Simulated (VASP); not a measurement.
# Na (Im-3m) in VASP: further runs

Na is run at these levels: PBEsol; tasks: single point, relaxation of cell and atoms.

All numbers are computed with VASP 6.6.1; they aren't measurements. Logs are shortened: lines on timing, memory, paths and dates and some standing lists are left out, and cuts for length are marked.

### 1 The cell of the first run

The structure is cubic, space group Im-3m (No. 229). Conventional cell: a = 3.015 Å, b = 3.015 Å, c = 3.015 Å, α = 90.00°, β = 90.00°, γ = 90.00°. Na (site symmetry m-3m) has 14 Na at 2.61 to 3.02 Å within 3.4 Å.

### 2 Single point, PBEsol

Input file INCAR:

```
PREC = Accurate
ENCUT = 500
EDIFF = 1E-6
ISMEAR = 0
SIGMA = 0.1
LREAL = False
LASPH = True
NELM = 120
ALGO = Normal
ISIF = 2
LWAVE = False
LCHARG = False
GGA = PS
NBANDS = 10
GGA_COMPAT = False
```

Input file KPOINTS:

```
regular mesh
0
Gamma
  22 22 22
```

Input file POSCAR:

```
Na
1.0
   -1.5076826002      1.5076826002      1.5076826002
    1.5076826002     -1.5076826002      1.5076826002
    1.5076826002      1.5076826002     -1.5076826002
Na
1
Direct
    0.0000000000      0.0000000000      0.0000000000
```

Potentials or basis: VASP PAW PBE potentials, release 64 (Na_pv).

Run with:

```bash
> cat potpaw_PBE.64/Na_pv/POTCAR > POTCAR
> mpirun -np 1 vasp_std > vasp.out
```

OUTCAR:

```text
PREC = Accurate
   ENCUT = 500
   EDIFF = 1E-6
   ISMEAR = 0
   LREAL = False
   LASPH = True
   NELM = 120
   ISIF = 2
   GGA = PS

 ion  position               nearest neighbor table
   1  0.000  0.000  0.000-

  LATTYP: Found a body centered cubic cell.
 ALAT       =     3.0153652004

  Lattice vectors:

 A1 = (  -1.5076826002,   1.5076826002,   1.5076826002)
 A2 = (   1.5076826002,  -1.5076826002,   1.5076826002)
 A3 = (   1.5076826002,   1.5076826002,  -1.5076826002)

Analysis of symmetry for initial positions (statically):
=====================================================================
 Subroutine PRICEL returns:
 Original cell was already a primitive cell.

 Routine SETGRP: Setting up the symmetry group for a
 body centered cubic supercell.

 Subroutine GETGRP returns: Found 48 space group operations
 (whereof 48 operations were pure point group operations)
 out of a pool of 48 trial point group operations.

The static configuration has the point symmetry O_h .

Analysis of symmetry for dynamics (positions and initial velocities):
=====================================================================
 Subroutine PRICEL returns:
 Original cell was already a primitive cell.

 Routine SETGRP: Setting up the symmetry group for a
 body centered cubic supercell.

 Subroutine GETGRP returns: Found 48 space group operations
 (whereof 48 operations were pure point group operations)
 out of a pool of 48 trial point group operations.

The dynamic configuration has the point symmetry O_h .

 Subroutine INISYM returns: Found 48 space group operations
 (whereof 48 operations are pure point group operations),
 and found     1 'primitive' translations

----------------------------------------------------------------------------------------

                                     Primitive cell

  volume of cell :      13.7085

  direct lattice vectors                    reciprocal lattice vectors
    -1.507682600  1.507682600  1.507682600     0.000000000  0.331634788  0.331634788
     1.507682600 -1.507682600  1.507682600     0.331634788  0.000000000  0.331634788
     1.507682600  1.507682600 -1.507682600     0.331634788  0.331634788  0.000000000

  length of vectors
     2.611382865  2.611382865  2.611382865     0.469002415  0.469002415  0.469002415

  position of ions in fractional coordinates (direct lattice)
     0.000000000  0.000000000  0.000000000

  ion indices of the primitive-cell ions
   primitive index   ion index
                 1           1

----------------------------------------------------------------------------------------

 KPOINTS: regular mesh

Automatic generation of k-mesh.
 Grid dimensions read from file:
 generate k-points for:   22   22   22

 Generating k-lattice:

  Cartesian coordinates                     Fractional coordinates (reciprocal lattice)
     0.000000000  0.015074309  0.015074309     0.045454545  0.000000000  0.000000000
     0.015074309  0.000000000  0.015074309     0.000000000  0.045454545  0.000000000
     0.015074309  0.015074309  0.000000000     0.000000000  0.000000000  0.045454545

  Length of vectors
     0.021318292  0.021318292  0.021318292

  Shift w.r.t. Gamma in fractional coordinates (k-lattice)
     0.000000000  0.000000000  0.000000000

 Subroutine IBZKPT returns following result:
 ===========================================

 Found    328 irreducible k-points:

 Following reciprocal coordinates:
            Coordinates               Weight
  0.000000  0.000000  0.000000      1.000000
  0.045455  0.000000  0.000000     12.000000
  0.090909  0.000000  0.000000     12.000000
  0.136364  0.000000  0.000000     12.000000
  0.181818  0.000000  0.000000     12.000000
  0.227273  0.000000  0.000000     12.000000
[... 16 lines left out ...]
  0.090909  0.090909  0.000000     24.000000
  0.136364  0.090909  0.000000     48.000000
 [... further k-points ...]
   k-points           NKPTS =    328   k-points in BZ     NKDIM =    328   number of bands    NBANDS=     10
   number of dos      NEDOS =    301   number of ions     NIONS =      1
   total plane-waves  NPLWV =   8000
   dimension x,y,z NGX =    20 NGY =   20 NGZ =   20
   dimension x,y,z NGXF=    40 NGYF=   40 NGZF=   40
   ions per type =               1
   NGX,Y,Z   is equivalent  to a cutoff of  12.73, 12.73, 12.73 a.u.
   NGXF,Y,Z  is equivalent  to a cutoff of  25.46, 25.46, 25.46 a.u.
 SYSTEM =  unknown system
   PREC   = accura    normal or accurate (medium, high low for compatibility)
   ISTART =      0    job   : 0-new  1-cont  2-samecut
   ICHARG =      2    charge: 1-file 2-atom 10-const
   ISPIN  =      1    spin polarized calculation?
   LNONCOLLINEAR =      F non collinear calculations
   LSORBIT =      F    spin-orbit coupling
   LASPH  =      T    aspherical Exc in radial PAW
   ENCUT  =  500.0 eV  36.75 Ry    6.06 a.u.   4.76  4.76  4.76*2*pi/ulx,y,z
   NELM   =    120;   NELMIN=  2; NELMDL= -5     # of ELM steps
   EDIFF  = 0.1E-05   stopping-criterion for ELM
   LREAL  =      F    real-space projection
   EDIFFG = 0.1E-04   stopping-criterion for IOM
   NSW    =      0    number of steps for IOM
   IBRION =     -1    ionic relax: 0-MD 1-quasi-New 2-CG
   NFREE  =      0    steps in history (QN), initial steepest desc. (CG)
   ISIF   =      2    stress and relaxation
   ISYM   =      2    0-nonsym 1-usesym 2-fastsym
   POTIM  = 0.5000    time-step for ionic-motion
   TEBEG  =    0.0;   TEEND  =   0.0 temperature during run
   PSTRESS=    0.0 pullay stress
   NELECT =       7.0000    total number of electrons
   NUPDOWN=      -1.0000    fix difference up-down
   EMIN   =  10.00;   EMAX   =-10.00  energy-range for DOS
   EFERMI =   0.00;   METHOD = LEGACY
   ISMEAR =     0;   SIGMA  =   0.10  broadening in eV -4-tet -1-fermi 0-gaus
   EFERMI_NEDOS =   21; number of points for ismear=-14 and -15
   IALGO  =     38    algorithm
   IMIX   =      4    mixing-type and parameters
     AMIX     =   0.40;   BMIX     =  1.00
     AMIX_MAG =   1.60;   BMIX_MAG =  1.00
  volume/ion in A,a.u.               =      13.71        92.51
  Fermi-wavevector in a.u.,A,eV,Ry     =   1.308512  2.472728 23.295932  1.712203
  Thomas-Fermi vector in A             =   2.439173
   LORBIT       =      0    0 simple, 1 ext, 2 COOP (PROOUT), +10 PAW based schemes
   GGA     = PS    functional components
   LHFCALC =     F    Hartree Fock is set to
   AEXX    =    0.0000 exact exchange contribution
   IVDW    =     0    specifies the selected vdW correction
   LEPSILON=     F    determine dielectric tensor
   LRPA    =     F    only Hartree local field effects (RPA)
 non-spin polarized calculation
 Gauss-broadening in eV      SIGMA  =   0.10
  energy-cutoff  :      500.00
  volume of cell :       13.71
 maximum number of plane-waves:       370
   NGX =  9   NGY =  9   NGZ =  9

 number of electron       7.0000010 magnetization

 Free energy of the ion-electron system (eV)
  ---------------------------------------------------
  ext. energy  EPLUGINS =         0.00000000
  ---------------------------------------------------
  free energy    TOTEN  =         0.12135309 eV

  energy without entropy =        0.12262690  energy(sigma->0) =        0.12199000

 E-fermi :   5.5582     XC(G=0):  -9.9093

 val. band max:        5.5487278240   @ k =  -0.3636   0.4091   0.1818
 cond. band min:       5.5755134076   @ k =   0.3182   0.1818   0.0000
 fundamental gap:      0.0267855835
 Fermi energy:         5.5582497948

 k-point     1 :       0.0000    0.0000    0.0000
  band No.  band energies     occupation
      1     -19.6732      2.00000
      2     -19.6732      2.00000
      3     -19.6732      2.00000
      4      -0.6301      2.00000
      5      25.0235      0.00000
      6      25.0235      0.00000
      7      25.0235      0.00000
      8      27.0049      0.00000
      9      27.0049      0.00000
     10      28.2300      0.00000

 k-point     2 :       0.0455    0.0000    0.0000
  band No.  band energies     occupation
      1     -19.6901      2.00000
      2     -19.6774      2.00000
      3     -19.6734      2.00000
      4      -0.5520      2.00000
      5      24.2184      0.00000
      6      24.4978      0.00000
      7      25.0067      0.00000
      8      26.2351      0.00000
      9      26.4358      0.00000
     10      28.8932      0.00000

 k-point     3 :       0.0909    0.0000    0.0000
  band No.  band energies     occupation
      1     -19.7390      2.00000
      2     -19.6897      2.00000
      3     -19.6741      2.00000
      4      -0.3196      2.00000
      5      22.3175      0.00000
      6      23.4936      0.00000
      7      24.9593      0.00000
      8      25.6021      0.00000
      9      26.1088      0.00000
     10      29.9926      0.00000

 k-point     4 :       0.1364    0.0000    0.0000
  band No.  band energies     occupation
      1     -19.8149      2.00000
      2     -19.7090      2.00000
      3     -19.6753      2.00000
      4       0.0609      2.00000
      5      20.2828      0.00000
      6      22.4560      0.00000
      7      24.8327      0.00000
      8      24.8903      0.00000
      9      26.2150      0.00000
     10      31.1372      0.00000
[... 222 lines left out ...]
 k-point    22 :       0.4545    0.0455    0.0000
  band No.  band energies     occupation
      1     -20.4260      2.00000
      2     -19.8823      2.00000
      3     -19.6917      2.00000
      4       6.5594      0.00000
      5       8.0967      0.00000
      6      17.8615      0.00000
      7      22.4655      0.00000
      8      24.0338      0.00000
      9      26.5028      0.00000
     10      33.1666      0.00000

 k-point    23 :       0.0909    0.0909    0.0000
  band No.  band energies     occupation
      1     -19.8559      2.00000
      2     -19.7092      2.00000
      3     -19.6883      2.00000
      4       0.2855      2.00000
      5      19.8472      0.00000
      6      20.9555      0.00000
      7      24.7369      0.00000
      8      25.0444      0.00000
      9      27.0083      0.00000
     10      30.4054      0.00000

 k-point    24 :       0.1364    0.0909    0.0000
  band No.  band energies     occupation
      1     -19.9430      2.00000
      2     -19.7331      2.00000
      3     -19.6934      2.00000
      4       0.7993      2.00000
      5      18.1639      0.00000
      6      19.9059      0.00000
      7      24.5351      0.00000
      8      24.7895      0.00000
      9      27.2395      0.00000
     10      31.3787      0.00000

 [... further k-points ...]
[... 5 lines left out ...]
  --------------------------------------------------------------------------------------
  -------------------------------------------------------------------------------------
  Total        4.0917818      4.0917818      4.0917818      0.0000000      0.0000000     -0.0000000
  in kB      478.2261102    478.2261102    478.2261102      0.0000000      0.0000000     -0.0000000
  external PRESSURE =     478.2261102 kB  Pullay stress =       0.0000000 kB

 VOLUME and BASIS-vectors are now :
 -----------------------------------------------------------------------------
  energy-cutoff  :      500.00
  volume of cell :       13.71
      direct lattice vectors                 reciprocal lattice vectors
    -1.507682600  1.507682600  1.507682600     0.000000000  0.331634788  0.331634788
     1.507682600 -1.507682600  1.507682600     0.331634788  0.000000000  0.331634788
     1.507682600  1.507682600 -1.507682600     0.331634788  0.331634788  0.000000000

 POSITION                                       TOTAL-FORCE (eV/Angst)
 -----------------------------------------------------------------------------------
      0.00000      0.00000      0.00000         0.000000     -0.000000     -0.000000
 -----------------------------------------------------------------------------------
    total drift:                                0.000000      0.000000      0.000000

  FREE ENERGIE OF THE ION-ELECTRON SYSTEM (eV)
  ---------------------------------------------------
  free  energy   TOTEN  =         0.1213530945 eV

  energy  without entropy=        0.1226269007  energy(sigma->0) =        0.12199000
```

It took 24 s on 1 thread of Intel Xeon 8481C, shared host; peak memory 0.14 GiB.

Results:

```yaml
Free_energy: 0.1214 eV
Pressure: 47.8 GPa
Band_gap_on_the_k_mesh: zero (an odd number of electrons rules out a gap without spin polarisation)
```

Caveat: the cell stands under pressure; the PAW data sets were made with another functional, which shifts forces and pressure a little.

(Continued in part 2 of 2.)

The gap in the log of VASP goes by the Fermi energy; the results here count the filled bands.